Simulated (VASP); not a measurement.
Runs of VASP 6.6.1 on TaC. The structure is that of space group Fm-3m (No. 225), or close to it. The cells are those of the table. 

```tsv
level	potentials or basis	cell	cutoff (eV)	gap on the mesh (eV)	pressure (GPa)
LDA	VASP PAW LDA potentials, release 64 (Ta_pv, C)	a = 3.149 Å, angles 60.0°, 2 atoms	600	none	-7.8
LDA	VASP PAW LDA potentials, release 64 (Ta_pv, C)	a = 3.141 Å, angles 60.0°, 2 atoms	600	none	-5.1
PBE	VASP PAW PBE potentials, release 64 (Ta_pv, C)	a = 3.149 Å, angles 60.0°, 2 atoms	600	none	5.3
PBEsol+D3(BJ)	VASP PAW PBE potentials, release 64 (Ta_pv, C)	a = 3.139 Å, angles 60.0°, 2 atoms	600	none	-6.0
r2SCAN+D3(BJ)	VASP PAW PBE potentials, release 64 (Ta_pv, C)	a = 3.107 Å, angles 60.0°, 2 atoms	660	none	(b)
PBEsol+D3(BJ)	VASP PAW PBE potentials, release 64 (Ta_pv, C)	a = 3.159 Å, angles 60.0°, 2 atoms	600	none	-12.3
PBEsol+D3(BJ)	VASP PAW PBE potentials, release 64 (Ta_pv, C)	a = 3.149 Å, angles 60.0°, 2 atoms	600	none	(a)
revPBE	VASP PAW PBE potentials, release 64 (Ta_pv, C)	a = 3.203 Å, angles 60.0°, 2 atoms	600	none	-7.8
```

Alike in all rows: task single point; no spin polarisation; k mesh 10 × 10 × 10; smearing gaussian 0.05 eV.

Fill in the values left out.

(a) -9.3; (b) 15.2.

Caveats: spin-orbit coupling is left out, which moves the levels of the heavy elements; an odd number of electrons without spin polarisation forces a metal; a magnetic or distorted state may lie lower; the cell stands under tension (at least some runs); the PAW data sets were made with another functional, which shifts forces and pressure a little (at least some runs); the cell stands under pressure (at least some runs); three body term missing (at least some runs).

A k mesh can miss the band edges, and the runs leave out spin-orbit coupling on Ta.

A gap of «none» marks levels without a gap at the run's occupations.

Wall time of the runs with 2 atoms in the input: LDA single point (2 runs), 19 to 21 s each; revPBE single point, 21 s; PBEsol+D3(BJ) single point (3 runs), 22 to 23 s each; PBE single point, 23 s; r2SCAN+D3(BJ) single point, 73 s. They ran on one MPI rank of Intel Xeon Platinum 8259CL (Skylake/Cascade Lake). Launch command: `mpirun -np 1 vasp_std > vasp.out`. Each time covers all that its run computed. The hosts were shared, so the times are rough.
